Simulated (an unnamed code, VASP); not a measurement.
## One calculation of CsCl, two programs

File INCAR:

```
SYSTEM = CsCl
PREC     = Accurate       ! precision mode
ENCUT    = 500            ! plane-wave cutoff, eV
EDIFF    = 1E-6           ! SCF threshold, eV
ISMEAR   = 0              ! smearing method
SIGMA    = 0.02           ! smearing width, eV
LREAL    = .FALSE.        ! projectors in reciprocal space
LASPH    = .TRUE.         ! aspherical terms in the spheres
NELM     = 120            ! most SCF steps
ALGO     = Normal         ! electronic algorithm
ISIF     = 2              ! what is computed and relaxed
LWAVE    = .FALSE.        ! write WAVECAR
LCHARG   = .FALSE.        ! write CHGCAR
GGA      = PE             ! functional
NBANDS   = 15             ! bands
GGA_COMPAT= .FALSE.
```

The input KPOINTS:

```
regular mesh
0
G
  6 6 6
  0 0 0
```

File POSCAR:

```
CsCl
1.0
    0.0000000000      3.5100000000      3.5100000000
    3.5100000000      0.0000000000      3.5100000000
    3.5100000000      3.5100000000      0.0000000000
Cs Cl
1 1
Direct
    0.0000000000      0.0000000000      0.0000000000
    0.5128205128      0.5128205128      0.4871794872
```

Input for the unnamed code:

```yaml
crystal:
  lattice:
    - [0.0, 3.51, 3.51]
    - [3.51, 0.0, 3.51]
    - [3.51, 3.51, 0.0]
  atoms:
    - { symbol: Cs, position: [0.0, 0.0, 0.0] }
    - { symbol: Cl, position: [0.5128205128, 0.5128205128, 0.4871794872] }
basis:
  ecutwfc: 420
kpoints:
  mp_grid: { grid: [6, 6, 6] }
hamiltonian:
  xc: pbe
scf:
  occupations: { method: gaussian, width: 0.02 }
output:
  forces: true
  stress: true
  eigenvalues: true
  write_density: true
  write_potential: true
  elf: true
  volumetric_format: npy
```

Change from the starting cell: one atom moved.

Alike in both runs: task single point; functional PBE; k mesh 6 × 6 × 6; occupations gaussian, width 0.02 eV; no spin polarisation.

|  | VASP | unnamed code |
| --- | --- | --- |
| version | VASP 6.6.1 | unnamed code |
| potentials or method | VASP PAW PBE potentials, release 64 (Cs_sv, Cl) | scalar-relativistic, plane waves, PAW |
| plane-wave cutoff (eV) | 500 | 420 |
| valence electrons in the cell | 16 | 16 |

```csv
,VASP,unnamed code,unnamed code less VASP
gap on the k mesh at the Fermi level (eV),4.90,4.90,+0.009
least direct gap on the mesh (eV),4.91,4.93,+0.012
pressure (GPa),0.4,0.3,0.00
"traceless stress, the component that is largest in VASP (GPa)",0.08,0.07,-0.002
rms of the force components (eV/Å),0.048,0.047,-0.0010
```

Atom by atom the forces differ by 0.001 eV/Å (rms over components).

Spin-orbit coupling is off throughout.

Cost of the runs:

|  | unnamed code | VASP |
| --- | --- | --- |
| wall time | 8.5 s | not given |
| run on | 1 thread | 1 core |
| processor | not recorded | Intel Xeon 8259CL |
| launch command | `dft run input.yaml --threads 1 --pin off --max-ram 1331MiB --backend cpu --events-out ev --progress --plain --runs-dir out` | `mpirun -np 1 vasp_std > vasp.out` |

Each time is that of a single run on a host shared with other jobs, which can slow it. A time includes anything else that the run computed. The unnamed code was a development build.
